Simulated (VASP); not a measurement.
# Ti3C2 (P6_3/mmc) in VASP: further runs, part 2 of 2

VASP 6.6.1. The steps go on from the part before.

## Step 3: Relaxation of cell and atoms, PBEsol

This run uses another cell than the first one, of 12.31 Å³/atom.

INCAR reads:

```
SYSTEM = Ti3C2
PREC = Accurate ; ENCUT = 600
EDIFF = 1E-6 ; ISMEAR = 0
SIGMA = 0.1 ; LREAL = .FALSE.
LASPH = .TRUE. ; NELM = 100
ALGO = Normal ; ISIF = 3
LWAVE = .FALSE. ; LCHARG = .FALSE.
GGA = PS ; IBRION = 2
NSW = 100 ; EDIFFG = -0.005
```

KPOINTS reads:

```
Automatic mesh
0
G
  12 12 4
  0 0 0
```

POSCAR reads:

```
Ti3C2
1.0
    3.0666049652      0.0000000000      0.0000000000
   -1.5333024826      2.6557578032      0.0000000000
    0.0000000000      0.0000000000     15.1171500700
Ti C
6 4
Direct
    0.3333333300      0.6666666700      0.8438777100
    0.6666666700      0.3333333300      0.3438777100
    0.6666666700      0.3333333300      0.1561222900
    0.3333333300      0.6666666700      0.6561222900
    0.0000000000      0.0000000000      0.0000000000
    0.0000000000      0.0000000000      0.5000000000
    0.6666666700      0.3333333300      0.9141037600
    0.3333333300      0.6666666700      0.4141037600
    0.6666666700      0.3333333300      0.5858962400
    0.3333333300      0.6666666700      0.0858962400
```

Potentials or basis: VASP PAW PBE potentials, release 64 (Ti_sv, C).

Started as:

```
$ cat potpaw_PBE.64/Ti_sv/POTCAR potpaw_PBE.64/C/POTCAR > POTCAR
$ mpirun -np 1 vasp_std > vasp.out
```

Run time: 47 min. Hardware: 1 thread of Intel Xeon Platinum 8375C at 2.90GHz (Ice Lake), shared host; peak memory 0.5 GiB.

Results (log left out):

```
Free energy                           : -96.2437 eV
Relaxed volume                        : 12.01 Å³/atom
Relaxed cell                          : a = 3.042 Å, b = 3.042 Å, c = 14.983 Å, α = 90.00°, β = 90.00°, γ = 120.00°
Space group after relaxing (to 0.1 Å) : P6_3/mmc (No. 194)
Energy gained by relaxing             : 4.4 meV/atom
Ionic steps                           : 11
Pressure after relaxing               : 0.0 GPa
Largest force after relaxing          : 0.005 eV/Å
Band gap on the k mesh                : zero (bands 44 and 45 overlap by 0.65 eV)
```

Forces in eV/Å, atoms in the order of the input:
```
Ti   0.000  0.000 -0.003
Ti   0.000  0.000 -0.003
Ti   0.000  0.000  0.003
Ti   0.000  0.000  0.003
Ti   0.000  0.000  0.000
Ti   0.000  0.000  0.000
C    0.000  0.000  0.005
C    0.000  0.000  0.005
C    0.000  0.000 -0.005
C    0.000  0.000 -0.005
```

Step by step:
| step | energy change (eV) | largest force (eV/Å) | pressure (GPa) | volume (Å³) |
| --- | --- | --- | --- | --- |
| 1 | 0.0000 | 0.2456 | -4.70 | 123.12 |
| 2 | 0.0509 | 0.7057 | 7.39 | 116.79 |
| 3 | -0.0416 | 0.1177 | -0.15 | 120.52 |
| 4 | -0.0416 | 0.1252 | -0.10 | 120.47 |
| 5 | -0.0442 | 0.0251 | 0.03 | 120.16 |
| 6 | -0.0442 | 0.0231 | 0.03 | 120.15 |
| 7 | -0.0443 | 0.0145 | -0.05 | 120.18 |
| 8 | -0.0443 | 0.0122 | -0.13 | 120.20 |
| 9 | -0.0443 | 0.0018 | -0.07 | 120.13 |
| 10 | -0.0444 | 0.0055 | -0.01 | 120.08 |
| 11 | -0.0444 | 0.0048 | 0.00 | 120.09 |

Final structure:
```cif
data_structure
_symmetry_space_group_name_H-M 'P 1'
_symmetry_Int_Tables_number 1
_cell_length_a 3.0422
_cell_length_b 3.0422
_cell_length_c 14.9829
_cell_angle_alpha 90.000
_cell_angle_beta 90.000
_cell_angle_gamma 120.000
_cell_volume 120.09
loop_
_atom_site_label
_atom_site_type_symbol
_atom_site_fract_x
_atom_site_fract_y
_atom_site_fract_z
_atom_site_occupancy
Ti1 Ti 0.33333 0.66667 0.84369 1
Ti2 Ti 0.66667 0.33333 0.34369 1
Ti3 Ti 0.66667 0.33333 0.15631 1
Ti4 Ti 0.33333 0.66667 0.65631 1
Ti5 Ti 0.00000 0.00000 0.00000 1
Ti6 Ti 0.00000 0.00000 0.50000 1
C1 C 0.66667 0.33333 0.91433 1
C2 C 0.33333 0.66667 0.41433 1
C3 C 0.66667 0.33333 0.58567 1
C4 C 0.33333 0.66667 0.08567 1
```

Levels at points of the mesh, in eV from the Fermi level:
| k point | band 42 | band 43 | band 44 | band 45 | band 46 | band 47 |
| --- | --- | --- | --- | --- | --- | --- |
| (0.00, 0.00, 0.00) | -1.74 | 0.18 | 0.33 | 0.33 | 0.47 | 0.48 |
| (0.50, 0.00, 0.00) | -1.78 | -1.18 | -1.17 | 0.29 | 0.58 | 1.85 |
| (0.00, 0.00, 0.50) | -1.86 | 0.32 | 0.32 | 0.40 | 0.40 | 0.40 |
| (0.50, 0.00, 0.50) | -1.90 | -1.17 | -1.17 | 0.43 | 0.43 | 2.00 |

Caveat: the PAW data sets were made with another functional, which shifts forces and pressure a little.

## Step 4: Single point, PBEsol

This run uses another cell than the first one, of 12.01 Å³/atom.

INCAR reads:

```
  PREC = Accurate
  ENCUT = 520
  EDIFF = 1E-6
  ISMEAR = 0
  SIGMA = 0.15
  LREAL = F
  LASPH = T
  NELM = 60
  ALGO = Normal
  ISIF = 2
  LWAVE = F
  LCHARG = F
  GGA = PS
  NBANDS = 55
```

KPOINTS reads:

```
regular mesh
0
Gamma
  15 15 3
```

POSCAR reads:

```
Ti3C2
1.0
   -3.0420899207      0.0000000000      0.0000000000
   -1.5210449603     -2.6345271519      0.0000000000
    0.0000000000      0.0000000000     14.9846493960
Ti C
6 4
Direct
    0.3333333333      0.3333333333      0.8437914613
    0.6666666667      0.6666666667      0.3437914613
    0.6666666667      0.6666666667      0.1562085387
    0.3333333333      0.3333333333      0.6562085387
    0.0000000000      0.0000000000      0.0000000000
    0.0000000000      0.0000000000      0.5000000000
    0.6666666667      0.6666666667      0.9143810529
    0.3333333333      0.3333333333      0.4143810529
    0.6666666667      0.6666666667      0.5856189471
    0.3333333333      0.3333333333      0.0856189471
```

Started as:

```
$ cat potpaw_PBE.64/Ti_sv/POTCAR potpaw_PBE.64/C/POTCAR > POTCAR
$ mpirun -np 1 vasp_std > vasp.out
```

It took 7.6 min on 1 thread of Intel Xeon 8481C, shared host; peak memory 0.41 GiB.

It converged, with:

| Item | Value |
| --- | --- |
| Free energy | -96.2460 eV |
| Pressure | 0.2 GPa |
| Largest force | 0.005 eV/Å |
| Band gap on the k mesh | zero (bands 44 and 45 overlap by 0.59 eV) |

Forces on the atoms (eV/Å):
```
Ti   0.000  0.000 -0.005
Ti   0.000  0.000 -0.005
Ti   0.000  0.000  0.005
Ti   0.000  0.000  0.005
Ti   0.000  0.000  0.000
Ti   0.000  0.000  0.000
C    0.000  0.000 -0.005
C    0.000  0.000 -0.005
C    0.000  0.000  0.005
C    0.000  0.000  0.005
```

Levels at points of the mesh, in eV from the Fermi level:
```csv
k point,band 42,band 43,band 44,band 45,band 46,band 47
"(0.00, 0.00, 0.00)",-1.71,0.21,0.36,0.36,0.50,0.50
```

Caveat: the PAW data sets were made with another functional, which shifts forces and pressure a little.

## Step 5: Single point, PBEsol

This run uses another cell than the first one, of 12.01 Å³/atom.

INCAR reads:

```
SYSTEM = Ti3C2
PREC = Accurate
ENCUT = 520
EDIFF = 1E-6
ISMEAR = 0
SIGMA = 0.1
LREAL = .FALSE.
LASPH = .TRUE.
NELM = 80
ALGO = Normal
ISIF = 2
LWAVE = .FALSE.
LCHARG = .TRUE.
GGA = PS
LELF = .TRUE.
LVHAR = .TRUE.
NBANDS = 55
```

KPOINTS reads:

```
regular mesh
0
G
  12 12 4
  0 0 0
```

POSCAR reads:

```
Ti3C2
1.0
    3.0420899207      0.0000000000      0.0000000000
   -1.5210449603      2.6345271519      0.0000000000
    0.0000000000      0.0000000000     14.9846493960
Ti C
6 4
Direct
    0.3333333333      0.6666666667      0.8437914613
    0.6666666667      0.3333333333      0.3437914613
    0.6666666667      0.3333333333      0.1562085387
    0.3333333333      0.6666666667      0.6562085387
    0.0000000000      0.0000000000      0.0000000000
    0.0000000000      0.0000000000      0.5000000000
    0.6666666667      0.3333333333      0.9143810529
    0.3333333333      0.6666666667      0.4143810529
    0.6666666667      0.3333333333      0.5856189471
    0.3333333333      0.6666666667      0.0856189471
```

Started as:

```
$ cat potpaw_PBE.64/Ti_sv/POTCAR potpaw_PBE.64/C/POTCAR > POTCAR
$ mpirun -np 1 vasp_std > vasp.out
```

Run time: 8.1 min. Hardware: 1 thread of Intel Xeon 8481C, shared host; peak memory 0.42 GiB.

It converged, with:

- Free energy: -96.2391 eV
- Pressure: 0.2 GPa
- Largest force: 0.025 eV/Å
- Band gap on the k mesh: zero (bands 44 and 45 overlap by 0.65 eV)

Forces on the atoms (eV/Å):
```
Ti   0.000  0.000 -0.025
Ti   0.000  0.000 -0.025
Ti   0.000  0.000  0.025
Ti   0.000  0.000  0.025
Ti   0.000  0.000  0.000
Ti   0.000  0.000  0.000
C    0.000  0.000  0.006
C    0.000  0.000  0.006
C    0.000  0.000 -0.006
C    0.000  0.000 -0.006
```

Levels at points of the mesh, in eV from the Fermi level:
```
           k point  band 42  band 43  band 44  band 45  band 46  band 47
(0.00, 0.00, 0.00)    -1.74     0.18     0.33     0.33     0.48     0.48
(0.50, 0.00, 0.00)    -1.78    -1.18    -1.16     0.30     0.58     1.85
(0.00, 0.00, 0.50)    -1.87     0.33     0.33     0.40     0.40     0.40
(0.50, 0.00, 0.50)    -1.90    -1.17    -1.17     0.43     0.43     2.00
```

Caveat: the PAW data sets were made with another functional, which shifts forces and pressure a little.

## Step 6: Summary

| task | cell | k mesh | cutoff (eV) | smearing | gap on the mesh (eV) | pressure (GPa) | largest force (eV/Å) |
| --- | --- | --- | --- | --- | --- | --- | --- |
| relaxation of cell and atoms | relaxed to 20 GPa from a = 2.939, b = 2.939, c = 14.388 Å, angles 90.0, 90.0, 120.0°, 10 atoms, atomic positions A | 12 × 12 × 4 | 600 | gaussian 0.1 eV | none | 20.0 | - |
| relaxation of cell and atoms | relaxed from a = 3.067, b = 3.067, c = 15.117 Å, angles 90.0, 90.0, 120.0°, 10 atoms, atomic positions B | 12 × 12 × 4 | 600 | gaussian 0.1 eV | none | 0.0 | - |
| single point | a = 3.042, b = 3.042, c = 14.985 Å, angles 90.0, 90.0, 60.0°, 10 atoms, atomic positions C | 15 × 15 × 3 | 520 | gaussian 0.15 eV | none | 0.2 | 0.01 |
| single point | a = 3.042, b = 3.042, c = 14.985 Å, angles 90.0, 90.0, 120.0°, 10 atoms, atomic positions C | 12 × 12 × 4 | 520 | gaussian 0.1 eV | none | 0.2 | 0.03 |

Alike in all rows: level PBEsol; potentials or basis VASP PAW PBE potentials, release 64 (Ti_sv, C); no spin polarisation.

Caveats: the PAW data sets were made with another functional, which shifts forces and pressure a little; the cell is relaxed towards a set pressure, so the run minimises the enthalpy, not the energy (at least some runs).

Absolute energies hang on the potentials; compare differences alone.
